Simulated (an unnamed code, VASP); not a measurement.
## Co in VASP and in the unnamed code

Contents of INCAR:

```
PREC     = Accurate       # precision mode
ENCUT    = 520            # plane-wave cutoff, eV
EDIFF    = 1E-6           # SCF threshold, eV
ISMEAR   = -1             # smearing method
SIGMA    = 0.05           # smearing width, eV
LREAL    = F              # projectors in reciprocal space
LASPH    = T              # aspherical terms in the spheres
NELM     = 150            # most SCF steps
ALGO     = Normal         # electronic algorithm
ISIF     = 2              # what is computed and relaxed
LWAVE    = F              # write WAVECAR
LCHARG   = F              # write CHGCAR
ISPIN    = 2              # spin polarisation
MAGMOM   = 2 2            # initial moments
LORBIT   = 11             # projections on sites
LMAXMIX  = 4              # l up to which the mixer works
GGA      = PE             # functional
NBANDS   = 20             # bands
```

KPOINTS

```
regular mesh
0
Gamma
  12 12 12
```

POSCAR

```
Co
1.0
    0.0000000000      2.5222492568      2.5222492568
    2.5222492568      0.0000000000      2.5222492568
    2.5222492568      2.5222492568      0.0000000000
Co
2
Direct
    0.0000000000      0.0000000000      0.0000000000
    0.2500000000      0.2500000000      0.2500000000
```

Input for the unnamed code:

```yaml
crystal:
  lattice:
    - [0.0, 2.5222492568, 2.5222492568]
    - [2.5222492568, 0.0, 2.5222492568]
    - [2.5222492568, 2.5222492568, 0.0]
  atoms:
    - { symbol: Co, position: [0.0, 0.0, 0.0], spin: 2.0 }
    - { symbol: Co, position: [0.25, 0.25, 0.25], spin: 2.0 }
magnetization:
  spin_polarized: true
kpoints:
  mp_grid: { grid: [12, 12, 12] }
scf:
  occupations: { method: fermi_dirac, width: 0.05 }
hamiltonian:
  xc: pbe
  pseudopotentials: { kind: all_electron, lapw: { basis_error: 0.0005 } }
output:
  forces: true
  stress: true
  eigenvalues: true
```

Change from the starting cell: volume scaled by 0.98.

Alike in both runs: task single point; functional PBE; k mesh 12 × 12 × 12; occupations fermi-dirac, width 0.05 eV; collinear spin.

```csv
,VASP,unnamed code
version,VASP 6.6.1,unnamed code
potentials or method,"VASP PAW PBE potentials, release 64 (Co), cutoff 520 eV","all-electron LAPW, scalar-relativistic"
```

```tsv
	VASP	unnamed code	unnamed code less VASP
pressure (GPa)	1.5	2.2	+0.75
net moment per atom (μB)	1.72	1.72	+0.006
size of the moment on the site where the two differ most (μB)	1.71	1.75	+0.049
```

Site moments also hang on the region over which each program counts them. The unnamed code ran all-electron here, and VASP with PAW potentials.

Run times:

|  | VASP | unnamed code |
| --- | --- | --- |
| wall time | not given | 59 s |
| run on | 1 core | 1 thread |
| processor | Intel Xeon 6975P-C (Granite Rapids) | not recorded |
| launch command | `mpirun -np 1 vasp_std > vasp.out` | `dft run input.yaml --threads 1 --pin off --max-ram 3072MiB --backend cpu --events-out ev --progress --plain --runs-dir out` |

Each time is that of a single run on a shared host, so it is rough. A time includes anything else that the run computed. The unnamed code was a development build.
